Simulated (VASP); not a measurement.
Input of a VASP 6.6.1 run:

File POSCAR:

```
Be2C
1.0
    0.0000000000      2.1650000000      2.1650000000
    2.1650000000      0.0000000000      2.1650000000
    2.1650000000      2.1650000000      0.0000000000
Be C
2 1
Direct
    0.2500000000      0.2500000000      0.2500000000
    0.7500000000      0.7500000000      0.7500000000
    0.0000000000      0.0000000000      0.0000000000
```

Contents of INCAR.step1:

```
PREC = Accurate
ENCUT = 660
ISMEAR = 0
SIGMA = 0.01
LREAL = F
LASPH = T
NELM = 120
NBANDS = 11
GGA = PE
ALGO = Normal
EDIFF = 1E-5
LWAVE = T
LCHARG = F
GGA_COMPAT = F
```

File INCAR.step2:

```
PREC = Accurate
ENCUT = 660
EDIFF = 1E-6
ISMEAR = 0
SIGMA = 0.01
LREAL = F
LASPH = T
NELM = 120
ALGO = Normal
ISIF = 2
LWAVE = F
LCHARG = T
METAGGA = R2SCAN
LMIXTAU = T
LELF = T
LVHAR = T
NBANDS = 11
ISTART = 1
GGA_COMPAT = F
```

Contents of KPOINTS:

```
regular mesh
0
Gamma
  6 6 6
```

Potentials or basis: VASP PAW PBE potentials, release 64 (Be, C).

Run with:

```console
$ cat potpaw_PBE.64/Be/POTCAR potpaw_PBE.64/C/POTCAR > POTCAR
$ cp INCAR.step1 INCAR
$ mpirun -np 1 vasp_std > vasp.out
$ cp INCAR.step2 INCAR
$ mpirun -np 1 vasp_std > vasp.out
```

Estimate the pressure.

-0.5 GPa.

What does it give for the band gap on the k mesh?

1.52 eV (least direct gap 4.61 eV).

Caveat: the PAW data sets were made with another functional, which shifts forces and pressure a little. r2SCAN opens gaps a little over a GGA but as a rule still falls short of measured ones.

The r2SCAN single point behind this (3 atoms in its input) took 25 s (wall time) on one MPI rank of AMD EPYC 7R13 (Zen 3). The host was shared with other jobs, which can slow a run.
